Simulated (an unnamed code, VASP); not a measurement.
# CuCl2 in VASP and in the unnamed code

```
Cu Cl
1.0
     4.68320    0.00000    0.00000
    -2.34160    4.05577    0.00000
     0.00000    0.00000    3.24350
Cu Cl
1 2
Direct
  0.00000 0.00000 0.00000
  0.33333 0.66667 0.50000
  0.66667 0.33333 0.50000
```

Change from the starting cell: species swapped into the NbAu2 type (P6/mmm, No. 191).

Alike in both runs: functional PBE; k mesh 12 × 12 × 16; occupations gaussian, width 0.1 eV; collinear spin.

The unnamed code relaxed the structure, and its values are those at the end. VASP's run is a single point on that final structure, the one shown.

|  | VASP | unnamed code |
| --- | --- | --- |
| version | VASP 6.6.1 | unnamed code |
| potentials or method | VASP PAW PBE potentials, release 64 (Cu, Cl), cutoff 520 eV | scalar-relativistic, plane waves, PAW |
| valence electrons in the cell | 25 | 33 |

|  | VASP | unnamed code | unnamed code less VASP |
| --- | --- | --- | --- |
| gap on the k mesh at the Fermi level (eV) | none | none | - |
| pressure (GPa) | -0.1 | 0.0 | +0.10 |
| net moment per atom (μB) | 0.00 | 0.00 | 0.000 |

A gap of «none» marks a metal or a gap that the smearing closes. With one functional, cell and mesh, what is left measures potentials, basis and numerics. VASP's potentials hold 25 valence electrons a cell and the unnamed code's 33, so a difference there can come from the potentials and not from the codes. The unnamed code's warnings: seeded moment not kept.

Run times:

|  | VASP | unnamed code |
| --- | --- | --- |
| wall time | not given | 9.6 min |
| run on | 1 core | 1 thread |
| processor | Intel Xeon 6975P-C (Granite Rapids) | AMD EPYC 7R43 (Zen 3) |
| launch command | `mpirun -np 1 vasp_std > vasp.out` | `dft run input.yaml --threads 1 --pin off --max-ram 2048MiB --backend cpu --events-out ev --progress --plain --runs-dir out` |

Each run was timed once on a shared host, so it is rough. The unnamed code's time covers its whole relaxation, of 12 steps. The unnamed code was a development build.
